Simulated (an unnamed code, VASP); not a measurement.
Two plane-wave programs on BN

```
CELL_PARAMETERS angstrom
0.00000 1.79002 1.79002
1.79002 0.00000 1.79002
1.79002 1.79002 0.00000
ATOMIC_POSITIONS crystal
B 0.00000 0.00000 0.00000
N 0.25000 0.25000 0.25000
```

Alike in both runs: task relaxation of cell and atoms; functional LDA; k mesh 10 × 10 × 10; occupations gaussian, width 0.02 eV; no spin polarisation.

```csv
,VASP,unnamed code
version,VASP 6.6.1,unnamed code
potentials or method,"VASP PAW LDA potentials, release 64 (B, N), cutoff 600 eV","scalar-relativistic, plane waves, PAW"
valence electrons in the cell,8,8
```

VASP gave:

* gap on the k mesh at the Fermi level, each at its own relaxed structure (eV): 4.38
* relaxed volume (Å³/atom): 5.75
* relaxed cell length with the largest relative difference (Å): 2.533

Question: Estimate the unnamed code's values.

Answer: gap on the k mesh at the Fermi level, each at its own relaxed structure (eV): 4.39; relaxed volume (Å³/atom): 5.73; relaxed cell length with the largest relative difference (Å): 2.531.

LDA's correlation is that of Perdew and Zunger in VASP and of Perdew and Wang (1992) in the unnamed code.

Cost of the runs:

|  | VASP | unnamed code |
| --- | --- | --- |
| wall time | not given | 1.2 s |
| run on | 1 core | 4 threads |
| processor | Intel Xeon Platinum 8488C (Sapphire Rapids) | Intel Xeon Platinum 8259CL (Skylake/Cascade Lake) |
| launch command | `mpirun -np 1 vasp_std > vasp.out` | `dft run input.yaml --threads 4 --pin off --max-ram 10240MiB --backend cpu --events-out ev --progress --plain --runs-dir out` |

Each run was timed once on a shared host, so it is rough. The unnamed code's time covers its whole relaxation, of 4 steps. The unnamed code was a development build. These times show the scale of the cost.
